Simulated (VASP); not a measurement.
Runs of VASP 6.6.1 on C. The structure is that of space group Fd-3m (No. 227), or close to it. The cells are those of the table. 

```tsv
task	cell	k mesh	smearing	gap on the mesh (eV)	pressure (GPa)
relaxation of cell and atoms	relaxed to 8 GPa from a = 2.487 Å, angles 60.0°, 2 atoms	18 × 18 × 18	gaussian 0.02 eV	4.22	8.0
single point	a = 2.490 Å, angles 60.0°, 2 atoms	18 × 18 × 18	gaussian 0.02 eV	4.20	4.9
relaxation of cell and atoms	relaxed to 4 GPa from a = 2.490 Å, angles 60.0°, 2 atoms	18 × 18 × 18	gaussian 0.02 eV	4.20	4.0
relaxation of cell and atoms	relaxed to 6 GPa from a = 2.490 Å, angles 60.0°, 2 atoms	18 × 18 × 18	gaussian 0.02 eV	(a)	6.0
relaxation of cell and atoms	relaxed to 4 GPa from a = 2.522 Å, angles 60.0°, 2 atoms	10 × 10 × 10	gaussian 0.1 eV	4.22	3.8
```

Alike in all rows: level LDA; potentials or basis VASP PAW LDA potentials, release 64 (C); no spin polarisation; cutoff (eV) 600.

Question: Estimate the missing entries.

Answer: (a) 4.21.

Caveats: the cell is relaxed towards a set pressure, so the run minimises the enthalpy, not the energy (at least some runs); the cell stands under pressure (at least some runs).

A k mesh can miss the band edges.

Wall-clock times with 2 atoms in the input: LDA single point, 15 s; LDA cell relaxation (4 runs), 8.2 to 50 s each. They ran on one MPI rank of Intel Xeon (Emerald Rapids) or Intel Xeon 8481C. Launch command: `mpirun -np 1 vasp_std > vasp.out`. This isn't a like-for-like benchmark. The hosts were shared, so the times are rough.
